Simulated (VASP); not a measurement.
A run of VASP 6.6.1 is set up as follows.

The input INCAR:

```
PREC     = Accurate       # precision mode
ENCUT    = 520            # plane-wave cutoff, eV
EDIFF    = 1E-6           # SCF threshold, eV
ISMEAR   = -1             # smearing method
SIGMA    = 0.05           # smearing width, eV
LREAL    = F              # projectors in reciprocal space
LASPH    = T              # aspherical terms in the spheres
NELM     = 60             # most SCF steps
ALGO     = Fast           # electronic algorithm
ISIF     = 2              # what is computed and relaxed
LWAVE    = F              # write WAVECAR
LCHARG   = F              # write CHGCAR
GGA      = PS             # functional
NBANDS   = 16             # bands
```

The input KPOINTS:

```
Automatic mesh
0
Gamma
  12 12 7
```

File POSCAR:

```
Co
1.0
    2.4719999032      0.0000000000      0.0000000000
   -1.2359999516      2.1408147143      0.0000000000
    0.0000000000      0.0000000000      4.0211440800
Co
2
Direct
    0.6666666667      0.3333333333      0.7500000000
    0.3333333333      0.6666666667      0.2500000000
```

Potentials or basis: VASP PAW PBE potentials, release 64 (Co).

Launch:

```console
$ cat potpaw_PBE.64/Co/POTCAR > POTCAR
$ mpirun -np 1 vasp_std > vasp.out
```

What does it give for the pressure?

-17.9 GPa.

Estimate the band gap on the k mesh.

zero (bands 9 and 10 overlap by 1.42 eV).

Stress tensor (GPa, compression positive):
```
-17.20   0.00   0.00
  0.00 -17.20   0.00
  0.00   0.00 -19.32
```

Caveat: the cell stands under tension; the PAW data sets were made with another functional, which shifts forces and pressure a little; the run has no spin polarisation. Spin polarisation is off, so any magnetic state and its effect on volume and gap are missing.

Cost: the PBEsol single point behind this (2 atoms in its input) needed 23 s on one MPI rank of Intel Xeon Platinum 8559C (Emerald Rapids). The host was shared, so the time is rough.
